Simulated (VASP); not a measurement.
# Si (P6_3/mmc) in VASP: vibrations by perturbation theory with PBEsol

Aim: the vibrations by perturbation theory of Si with PBEsol.

All numbers are computed with VASP 6.6.1; they aren't measurements. Logs are shortened: lines on timing, memory, paths and dates and some standing lists are left out, and cuts for length are marked.

## 1. The cell of the first run

It takes space group P6_3/mmc (No. 194, hexagonal). The conventional cell has a = 2.444 Å, b = 2.444 Å, c = 4.152 Å, α = 90.00°, β = 90.00°, γ = 120.00°. Within 3.2 Å of Si (site symmetry -6m2) lie 12 Si at 2.44 to 2.51 Å.

This isn't the form of Si at room conditions, which is diamond.

## 2. Vibrations by perturbation theory, PBEsol

The input, INCAR:

```
PREC     = Accurate       # precision mode
ENCUT    = 500            # plane-wave cutoff, eV
EDIFF    = 1E-8           # SCF threshold, eV
ISMEAR   = -1             # smearing method
SIGMA    = 0.1            # smearing width, eV
LREAL    = False          # projectors in reciprocal space
LASPH    = True           # aspherical terms in the spheres
NELM     = 120            # most SCF steps
ALGO     = Normal         # electronic algorithm
ISIF     = 2              # what is computed and relaxed
LWAVE    = False          # write WAVECAR
LCHARG   = False          # write CHGCAR
GGA      = PS             # functional
NBANDS   = 11             # bands
IBRION   = 8              # ionic algorithm
NSW      = 1              # ionic steps
GGA_COMPAT= False
```

The input, KPOINTS:

```
Automatic mesh
0
Gamma
  16 16 8
```

The input, POSCAR:

```
Si
1.0
    2.4440000000      0.0000000000      0.0000000000
   -1.2220000000      2.1165660000      0.0000000000
    0.0000000000      0.0000000000      4.1520000000
Si
2
Direct
    0.3333333333      0.6666666667      0.2500000000
    0.6666666667      0.3333333333      0.7500000000
```

Potentials or basis: VASP PAW PBE potentials, release 64 (Si).

Run with:

```
$ cat potpaw_PBE.64/Si/POTCAR > POTCAR
$ mpirun -np 1 vasp_std > vasp.out
```

OUTCAR:

```text
PREC = Accurate
   ENCUT = 500
   EDIFF = 1E-8
   ISMEAR = -1
   LREAL = False
   LASPH = True
   NELM = 120
   ISIF = 2
   GGA = PS
   IBRION = 8
   NSW = 1

 ion  position               nearest neighbor table
   1  0.333  0.667  0.250-   2 2.51   2 2.51   2 2.51   2 2.51   2 2.51   2 2.51
   2  0.667  0.333  0.750-   1 2.51   1 2.51   1 2.51   1 2.51   1 2.51   1 2.51

  LATTYP: Found a hexagonal cell.
 ALAT       =     2.4440000000
 C/A-ratio  =     1.6988543372

  Lattice vectors:

 A1 = (   2.4440000000,   0.0000000000,   0.0000000000)
 A2 = (  -1.2220000000,   2.1165660000,   0.0000000000)
 A3 = (   0.0000000000,   0.0000000000,   4.1520000000)

Analysis of symmetry for initial positions (statically):
=====================================================================
 Subroutine PRICEL returns:
 Original cell was already a primitive cell.

 Routine SETGRP: Setting up the symmetry group for a
 hexagonal supercell.

 Subroutine GETGRP returns: Found 24 space group operations
 (whereof 12 operations were pure point group operations)
 out of a pool of 24 trial point group operations.

The static configuration has the point symmetry D_3d.
 The point group associated with its full space group is D_6h.

Analysis of symmetry for dynamics (positions and initial velocities):
=====================================================================
 Subroutine PRICEL returns:
 Original cell was already a primitive cell.

 Routine SETGRP: Setting up the symmetry group for a
 hexagonal supercell.

 Subroutine GETGRP returns: Found 24 space group operations
 (whereof 12 operations were pure point group operations)
 out of a pool of 24 trial point group operations.

The dynamic configuration has the point symmetry D_3d.
 The point group associated with its full space group is D_6h.

 Subroutine INISYM returns: Found 24 space group operations
 (whereof 12 operations are pure point group operations),
[... 499 lines left out ...]
  external PRESSURE =     459.7742593 kB  Pullay stress =       0.0000000 kB

 VOLUME and BASIS-vectors are now :
 -----------------------------------------------------------------------------
  energy-cutoff  :      500.00
  volume of cell :       21.48
      direct lattice vectors                 reciprocal lattice vectors
     2.444000000  0.000000000  0.000000000     0.409165303  0.236231707  0.000000000
    -1.222000000  2.116566000  0.000000000     0.000000000  0.472463415  0.000000000
     0.000000000  0.000000000  4.152000000     0.000000000  0.000000000  0.240847784

 POSITION                                       TOTAL-FORCE (eV/Angst)
 -----------------------------------------------------------------------------------
     -0.00000      1.41104      1.03800         0.000000      0.000000      0.000000
      1.22200      0.70552      3.11400         0.000000      0.000000      0.000000
 -----------------------------------------------------------------------------------
    total drift:                                0.000000     -0.000000     -0.000000

  FREE ENERGIE OF THE ION-ELECTRON SYSTEM (eV)
  ---------------------------------------------------
  free  energy   TOTEN  =       -10.0404525863 eV

  energy  without entropy=      -10.0215664578  energy(sigma->0) =      -10.03100952

[... ionic steps 2 to 3 ...]

--------------------------------------- Ionic step        4  -------------------------------------------

------------------------ aborting loop because EDIFF is reached ----------------------------------------

[... ionic steps 5 to 5 ...]

--------------------------------------- Ionic step        6  -------------------------------------------

 Free energy of the ion-electron system (eV)
  ---------------------------------------------------
  ---------------------------------------------------
  free energy    TOTEN  =        -0.03499569 eV

  energy without entropy =       -0.03499569

------------------------ aborting loop because EDIFF is reached ----------------------------------------

 INTERNAL STRAIN TENSOR  FOR ION    1  DIRECTION 3   (eV/Angst):
 -----------------------------------------------------------------------------
    -0.00796 -0.00000 -0.00000
    -0.00000 -0.00796  0.00000
    -0.00000 -0.00000  0.01510

 INTERNAL STRAIN TENSOR FOR ION    2 for displacements in x,y,z  (eV/Angst):
          X           Y           Z          XY          YZ          ZX
  --------------------------------------------------------------------------------
  x     0.00000     0.00000     0.00000     0.19818     0.00000     0.00000
  y     0.19818    -0.19818     0.00000     0.00000     0.00000     0.00000
  z    -0.00000     0.00000    -0.00000     0.00000    -0.00000     0.00000

 SECOND DERIVATIVES (NOT SYMMETRIZED)
 ------------------------------------
               1X          1Y          1Z          2X          2Y          2Z
  1X    -0.882521    0.000000    0.000000    0.882521    0.000000    0.000000
  1Y     0.000000   -0.882521    0.000000    0.000000    0.882521    0.000000
  1Z     0.000000    0.000000  -12.450744    0.000000    0.000000   12.450744
  2X     0.882521    0.000000    0.000000   -0.882521    0.000000    0.000000
  2Y     0.000000    0.882521    0.000000    0.000000   -0.882521    0.000000
  2Z     0.000000    0.000000   12.450744    0.000000    0.000000  -12.450744

 Eigenvectors and eigenvalues of the dynamical matrix
 ----------------------------------------------------

   1 f  =   14.720622 THz    92.492398 2PiTHz  491.027106 cm-1    60.879575 meV
             X         Y         Z           dx          dy          dz
     -0.000000  1.411044  1.038000     0.000000    0.000000   -0.707107
      1.222000  0.705522  3.114000     0.000000    0.000000    0.707107
[... 21 lines left out ...]
   6 f  =    0.000000 THz     0.000000 2PiTHz    0.000000 cm-1     0.000000 meV
             X         Y         Z           dx          dy          dz
     -0.000000  1.411044  1.038000     0.000000    0.000000    0.707107
      1.222000  0.705522  3.114000     0.000000    0.000000    0.707107

--------------------------------------------------------------------------------------------------------

 ELASTIC MODULI CONTR FROM IONIC RELAXATION (kBar)
 Direction    XX          YY          ZZ          XY          YZ          ZX
 --------------------------------------------------------------------------------
 XX          -3.3199      3.3199     -0.0000     -0.0000      0.0000      0.0000
 YY           3.3199     -3.3199      0.0000      0.0000     -0.0000      0.0000
 ZZ          -0.0000      0.0000     -0.0000     -0.0000     -0.0000      0.0000
 XY          -0.0000      0.0000     -0.0000     -3.3199      0.0000      0.0000
 YZ           0.0000     -0.0000     -0.0000      0.0000     -0.0000      0.0000
 ZX           0.0000      0.0000      0.0000      0.0000      0.0000      0.0000
 --------------------------------------------------------------------------------
```

OSZICAR:

```text
N       E                     dE             d eps       ncg     rms          rms(c)
DAV:   1     0.547468436641E+01    0.54747E+01   -0.36337E+03  3300   0.615E+02
DAV:   2    -0.974615353176E+01   -0.15221E+02   -0.14574E+02  4239   0.896E+01
DAV:   3    -0.101227114037E+02   -0.37656E+00   -0.37076E+00  4291   0.109E+01
DAV:   4    -0.101236123932E+02   -0.90099E-03   -0.90089E-03  4005   0.686E-01
[... 36 lines left out ...]
RMM:   9    -0.349956764886E-01    0.12330E-06    0.73832E-07  8380   0.417E-05    0.818E-06
RMM:  10    -0.349956704435E-01    0.60452E-08    0.49843E-07  8745   0.261E-05    0.136E-06
RMM:  11    -0.349956706909E-01   -0.24739E-09    0.54562E-07  7545   0.220E-05    0.117E-07
RMM:  12    -0.349956779815E-01   -0.72907E-08    0.46582E-07  5912   0.212E-05    0.104E-07
RMM:  13    -0.349956882975E-01   -0.10316E-07    0.33861E-07  4832   0.210E-05    0.298E-08
 Linear response finished
```

Run time: 2.8 min. Hardware: 1 thread of Intel Xeon Platinum 8259CL at 2.50GHz (Skylake/Cascade Lake), shared host; peak memory 0.35 GiB.

Results:

* Highest phonon frequency at Γ: 491 cm⁻¹

Phonon frequencies in cm⁻¹ (negative: imaginary):
| q point | frequencies |
| --- | --- |
| (0.000, 0.000, 0.000) | 0 0 0 131 131 491 |

Caveat: the cell stands under pressure or tension, which shifts response properties; the PAW data sets were made with another functional, which shifts forces and pressure a little.
